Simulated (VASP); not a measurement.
## TiSi12N16 (a cell with a defect): single point with PBE

TiSi12N16 (a cell with a defect):

```
Si N Ti
1.0
     7.66339    0.00000    0.00000
    -3.83169    6.63669    0.00000
     0.00000    0.00000    5.85228
Si N Ti
12 16 1
Direct
  0.22536 0.81997 0.37695
  0.40019 0.22440 0.12782
  0.82478 0.59530 0.12786
  0.18017 0.41266 0.37642
  0.59954 0.77650 0.37684
  0.77493 0.17992 0.12686
  0.22398 0.81767 0.86924
  0.40101 0.22558 0.62165
  0.82211 0.58779 0.62111
  0.17595 0.40782 0.87269
  0.59692 0.77360 0.87295
  0.77258 0.17963 0.62299
  0.33858 0.67198 0.37593
  0.66215 0.33079 0.12595
  0.96468 0.66174 0.37562
  0.27415 0.95798 0.12217
  0.67830 0.71578 0.12368
  0.32964 0.29878 0.37343
  0.03810 0.33340 0.12555
  0.70919 0.03858 0.37400
  0.33660 0.66804 0.87407
  0.66050 0.32918 0.62652
  0.96162 0.65311 0.87164
  0.28470 0.96310 0.62386
  0.68198 0.71399 0.62561
  0.31304 0.27941 0.87412
  0.03528 0.33861 0.62355
  0.72045 0.04024 0.87415
  0.97989 0.95903 0.94900
```

| Quantity | Value |
| --- | --- |
| Program | VASP 6.6.1 |
| Task | single point |
| Functional | PBE |
| Potentials or basis | VASP PAW PBE potentials, release 64 (Si, N, Ti_sv) |
| Cutoff | 520 eV |
| k mesh | 1 × 1 × 1 |
| Occupations | fermi-dirac, width 0.01 eV |
| Spin | no spin polarisation |
| Dipole correction | no |
| Further INCAR settings | ALGO = Normal; EDIFF = 1e-06; NBANDS = 90 |

The pressure is 4.1 GPa and the largest force is 2.802 eV/Å.

Forces on the atoms (eV/Å):
```
Si   0.057  0.073 -0.003
Si   0.012 -0.093 -0.065
Si  -0.207  0.072 -0.032
Si   0.035 -0.071 -0.026
Si  -0.005 -0.113 -0.025
Si  -0.020 -0.068 -0.048
Si  -0.270  0.115 -0.233
Si   0.030 -0.052 -0.095
Si  -0.162 -0.221 -0.120
Si   0.133 -0.044 -0.143
Si   0.238 -0.033 -0.133
Si  -0.084 -0.075 -0.092
N   -0.040 -0.058 -0.054
N    0.052 -0.007 -0.008
N    0.008 -0.033 -0.046
N   -0.032 -0.094 -0.087
N   -0.077 -0.098  0.042
N   -0.037 -0.143 -0.126
N    0.217 -0.318 -0.114
N    0.044 -0.075 -0.102
N   -0.028  0.056 -0.095
N    0.023 -0.094 -0.040
N   -0.463  0.308 -0.149
N    0.263  0.089 -0.184
N    0.107 -0.193 -0.210
N    0.143 -0.008 -0.111
N   -0.037 -0.061 -0.065
N    0.031 -0.098 -0.098
Ti   0.068  1.338  2.462
```

Stress tensor (GPa, compression positive):
```
-5.23  0.87 -0.38
 0.87 -3.04 -0.21
-0.38 -0.21 20.62
```

Levels at points of the mesh, in eV from the Fermi level:
```
           k point  band 68  band 69  band 70  band 71  band 72  band 73
(0.00, 0.00, 0.00)    -3.21    -0.45    -0.20     0.20     0.80     1.07
```

It took 78 s on 1 thread of Intel(R) Xeon(R) Platinum 8375C CPU @ 2.90GHz (Ice Lake), with other jobs on the host, peak memory 0.4 GiB.

Caveat: the k points lie up to 1.07 Å⁻¹ apart, too coarse for converged energies, forces and pressures.
